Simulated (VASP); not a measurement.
# CoO (P1) in VASP: single point with PBE+U

Aim: the single point of CoO with PBE+U.

Program: VASP 6.6.1. These are calculated values, not measurements. Logs are shortened: lines on timing, memory, paths and dates and some standing lists are left out, and cuts for length are marked.

**1. The cell of the first run**

The typed cell holds 4 atoms: a = 5.217 Å, b = 5.217 Å, c = 5.217 Å, α = 33.56°, β = 33.56°, γ = 33.56°.

**2. Single point, PBE+U, collinear spin, antiferromagnetic start**

File INCAR:

```
SYSTEM = CoO
PREC     = Accurate       ! precision mode
ENCUT    = 600            ! plane-wave cutoff, eV
EDIFF    = 1E-6           ! SCF threshold, eV
ISMEAR   = -1             ! smearing method
SIGMA    = 0.05           ! smearing width, eV
LREAL    = .False.        ! projectors in reciprocal space
LASPH    = .True.         ! aspherical terms in the spheres
NELM     = 200            ! most SCF steps
ALGO     = Normal         ! electronic algorithm
ISIF     = 2              ! what is computed and relaxed
LWAVE    = .False.        ! write WAVECAR
LCHARG   = .True.         ! write CHGCAR
ISPIN    = 2              ! spin polarisation
MAGMOM   = 3 -3 0 0       ! initial moments
LORBIT   = 11             ! projections on sites
LMAXMIX  = 4              ! l up to which the mixer works
LDAU     = .True.         ! DFT+U
LDAUTYPE = 2            
LDAUL    = 2 -1           ! shell
LDAUU    = 6 0            ! U, eV
LDAUJ    = 0 0          
LDAUPRINT= 1            
GGA      = PE             ! functional
LELF     = .True.         ! ELF
LVHAR    = .True.       
NBANDS   = 27             ! bands
GGA_COMPAT= .False.
```

File KPOINTS:

```
regular mesh
0
Gamma
  2 2 2
  0 0 0
```

File POSCAR:

```
CoO
1.0
    4.2600000000      2.1300000000      2.1300000000
    2.1300000000      4.2600000000      2.1300000000
    2.1300000000      2.1300000000      4.2600000000
Co O
2 2
Direct
    0.0054724100      0.0053739300     -0.0053213800
    0.4950184600      0.5040259900      0.5028316400
    0.2520367600      0.2476976400      0.2512713300
    0.7512816200      0.7509744500      0.7459005900
```

Potentials or basis: VASP PAW PBE potentials, release 64 (Co, O).

On the command line:

```bash
cat potpaw_PBE.64/Co/POTCAR potpaw_PBE.64/O/POTCAR > POTCAR
mpirun -np 1 vasp_std > vasp.out
```

OUTCAR:

```text
SYSTEM = CoO
   PREC = Accurate
   ENCUT = 600
   EDIFF = 1E-6
   ISMEAR = -1
   LREAL = .False.
   LASPH = .True.
   NELM = 200
   ISIF = 2
   ISPIN = 2
   LORBIT = 11
   GGA = PE

 ion  position               nearest neighbor table
   1  0.005  0.005  0.995-   4 2.11   4 2.11   4 2.12   3 2.13   3 2.15   3 2.16   2 2.98   2 3.00
                             2 3.01   2 3.01   2 3.03   2 3.04
   2  0.495  0.504  0.503-   3 2.11   4 2.12   3 2.12   3 2.14   4 2.14   4 2.15   1 2.98   1 3.00
                             1 3.01   1 3.01   1 3.03   1 3.04
   3  0.252  0.248  0.251-   2 2.11   2 2.12   1 2.13   2 2.14   1 2.15   1 2.16
   4  0.751  0.751  0.746-   1 2.11   1 2.11   1 2.12   2 2.12   2 2.14   2 2.15

  LATTYP: Found a trigonal (rhomboedric) cell.
 ALAT       =     5.2174131521
 COS(alpha) =     0.8333333333

  Lattice vectors:

 A1 = (   4.2600000000,   2.1300000000,   2.1300000000)
 A2 = (   2.1300000000,   4.2600000000,   2.1300000000)
 A3 = (   2.1300000000,   2.1300000000,   4.2600000000)

Analysis of symmetry for initial positions (statically):
=====================================================================
 Subroutine PRICEL returns:
 Original cell was already a primitive cell.

 Routine SETGRP: Setting up the symmetry group for a
 trigonal (rhombohedral) supercell.

 Subroutine GETGRP returns: Found  1 space group operations
 (whereof  1 operations were pure point group operations)
 out of a pool of 12 trial point group operations.

The static configuration has the point symmetry C_1 .

Analysis of symmetry for dynamics (positions and initial velocities):
=====================================================================
 Subroutine PRICEL returns:
 Original cell was already a primitive cell.

 Routine SETGRP: Setting up the symmetry group for a
 trigonal (rhombohedral) supercell.

 Subroutine GETGRP returns: Found  1 space group operations
 (whereof  1 operations were pure point group operations)
 out of a pool of 12 trial point group operations.

The dynamic configuration has the point symmetry C_1 .

Analysis of structural, dynamic, and magnetic symmetry:
=====================================================================
 Subroutine PRICEL returns:
 Original cell was already a primitive cell.

 Routine SETGRP: Setting up the symmetry group for a
 trigonal (rhombohedral) supercell.

 Subroutine GETGRP returns: Found  1 space group operations
 (whereof  1 operations were pure point group operations)
 out of a pool of 12 trial point group operations.

The overall configuration has the point symmetry C_1 .

 Subroutine INISYM returns: Found  1 space group operations
[... 192 lines left out ...]
  o =  1.0231  v =  0.0000  0.0000  0.0000  0.0000  0.0000  0.0037 -0.0089 -0.2351  0.0188 -0.9717      0.0000  0.0000  0.0000  0.0000  0.0000  0.0000  0.0000  0.0000  0.0000  0.0000

 number of electron      30.0000003 magnetization       0.0000000

 Free energy of the ion-electron system (eV)
  ---------------------------------------------------
  ext. energy  EPLUGINS =         0.00000000
  ---------------------------------------------------
  free energy    TOTEN  =       -22.63173287 eV

  energy without entropy =      -22.63173287  energy(sigma->0) =      -22.63173287

 E-fermi :   7.6291     XC(G=0): -12.2952

 val. band max:        6.4844411768   @ k =   0.5000   0.5000   0.5000
 cond. band min:       9.3743335442   @ k =   0.0000   0.0000   0.0000
 fundamental gap:      2.8898923674
 Fermi energy:         7.6291055993

 spin component 1

 k-point     1 :       0.0000    0.0000    0.0000
  band No.  band energies     occupation
      1     -11.6379      1.00000
      2     -10.3222      1.00000
      3      -0.2946      1.00000
      4       0.5095      1.00000
      5       0.6175      1.00000
      6       1.4666      1.00000
[... 229 lines left out ...]
     26      23.9571      0.00000
     27      27.4531      0.00000
 Fermi energy:         7.6291055993

 spin component 2

 k-point     1 :       0.0000    0.0000    0.0000
  band No.  band energies     occupation
      1     -11.6355      1.00000
      2     -10.3223      1.00000
      3      -0.2915      1.00000
      4       0.5101      1.00000
      5       0.6243      1.00000
      6       1.4182      1.00000
[... 229 lines left out ...]
     26      23.9426      0.00000
     27      27.4686      0.00000

------------------------ aborting loop because EDIFF is reached ----------------------------------------

  FORCE on cell =-STRESS in cart. coord.  units (eV):
  Direction    XX          YY          ZZ          XY          YZ          ZX
  --------------------------------------------------------------------------------------
  -------------------------------------------------------------------------------------
  Total        0.6082614      0.6914023      0.6600320     -0.8452690     -0.6795510     -0.8416112
  in kB       25.2116943     28.6577819     27.3575225    -35.0353726    -28.1665608    -34.8837613
  external PRESSURE =      27.0756662 kB  Pullay stress =       0.0000000 kB

 VOLUME and BASIS-vectors are now :
 -----------------------------------------------------------------------------
  energy-cutoff  :      600.00
  volume of cell :       38.65
      direct lattice vectors                 reciprocal lattice vectors
     4.260000000  2.130000000  2.130000000     0.352112676 -0.117370892 -0.117370892
     2.130000000  4.260000000  2.130000000    -0.117370892  0.352112676 -0.117370892
     2.130000000  2.130000000  4.260000000    -0.117370892 -0.117370892  0.352112676

 POSITION                                       TOTAL-FORCE (eV/Angst)
 -----------------------------------------------------------------------------------
      2.15342      2.15321      4.26043        -0.185825     -0.201551     -0.110633
      4.25339      4.27257      4.27003         0.147714     -0.006817     -0.009812
      2.13648      2.12724      2.13485        -0.043102      0.113578     -0.072160
      6.38880      6.38815      6.37734         0.081213      0.094790      0.192605
 -----------------------------------------------------------------------------------
    total drift:                                0.000215      0.000168      0.000114

  FREE ENERGIE OF THE ION-ELECTRON SYSTEM (eV)
  ---------------------------------------------------
  free  energy   TOTEN  =       -22.6317328694 eV

  energy  without entropy=      -22.6317328693  energy(sigma->0) =      -22.63173287

 total charge

# of ion       s       p       d       tot
------------------------------------------
    1        0.280   0.370   7.191   7.841
    2        0.278   0.364   7.184   7.826
    3        1.532   3.504   0.000   5.036
    4        1.532   3.510   0.000   5.042
--------------------------------------------------
tot          3.621   7.748  14.375  25.745

 magnetization (x)

# of ion       s       p       d       tot
------------------------------------------
    1        0.017   0.005   2.734   2.756
    2       -0.017  -0.005  -2.734  -2.756
    3        0.000  -0.004   0.000  -0.004
    4        0.000   0.004   0.000   0.004
--------------------------------------------------
tot          0.000   0.000  -0.000   0.000
```

OSZICAR:

```text
N       E                     dE             d eps       ncg     rms          rms(c)
DAV:   1     0.265874876908E+03    0.26587E+03   -0.14604E+04   888   0.149E+03
DAV:   2     0.600599989162E+01   -0.25987E+03   -0.23087E+03   886   0.340E+02
[... 13 lines left out ...]
DAV: 174    -0.226317281888E+02   -0.49891E-05   -0.37919E-04  1219   0.128E-01    0.378E-03
DAV: 175    -0.226317309567E+02   -0.27680E-05   -0.40718E-05  1203   0.442E-02    0.165E-03
DAV: 176    -0.226317320430E+02   -0.10863E-05   -0.83056E-05  1097   0.591E-02    0.109E-03
DAV: 177    -0.226317324583E+02   -0.41530E-06   -0.21889E-05  1081   0.308E-02    0.110E-03
DAV: 178    -0.226317327612E+02   -0.30284E-06   -0.18363E-05   794   0.275E-02    0.996E-04
DAV: 179    -0.226317328694E+02   -0.10819E-06   -0.30843E-06   661   0.114E-02
   1 F= -.22631733E+02 E0= -.22631733E+02  d E =-.566830E-10  mag=     0.0000
```

stdout:

```text
POSCAR found type information on POSCAR CoO
 POSCAR found :  2 types and       4 ions
 scaLAPACK will be used
 LDA part: xc-table for (Slater+PW92), standard interpolation
 POSCAR, INCAR and KPOINTS ok, starting setup
 FFT: planning ... GRIDC
 FFT: planning ... GRID_SOFT
 FFT: planning ... GRID
 WAVECAR not read
 entering main loop
```

It took 20 min on 1 thread of Intel Xeon 8481C, shared host; peak memory 0.33 GiB.

What came out:

```
Free energy                                           : -22.6317 eV
Pressure                                              : 2.7 GPa
Largest force                                         : 0.296 eV/Å
Band gap on the k mesh                                : 2.89 eV
Net moment                                            : 0.00 μB per cell
Site moments                                          : Co +2.76, -2.76; O -0.00, +0.00 μB
Valence electrons inside the program's atomic spheres : Co 7.84, 7.83; O 5.04
```

Forces in eV/Å, atoms in the order of the input:
```
Co  -0.186 -0.202 -0.111
Co   0.148 -0.007 -0.010
O   -0.043  0.114 -0.072
O    0.081  0.095  0.193
```

Eigenvalues of the final occupation matrices:
```csv
site,spin,trace,eigenvalues
site 1 d,1,4.98,0.98 0.98 0.98 1.02 1.02
site 1 d,2,2.24,0.03 0.13 0.14 0.97 0.97
site 2 d,1,2.24,0.03 0.13 0.13 0.97 0.97
site 2 d,2,4.97,0.98 0.98 0.98 1.02 1.02
```

Caveat: the k points lie up to 1.22 Å⁻¹ apart. A k mesh can miss the band edges.
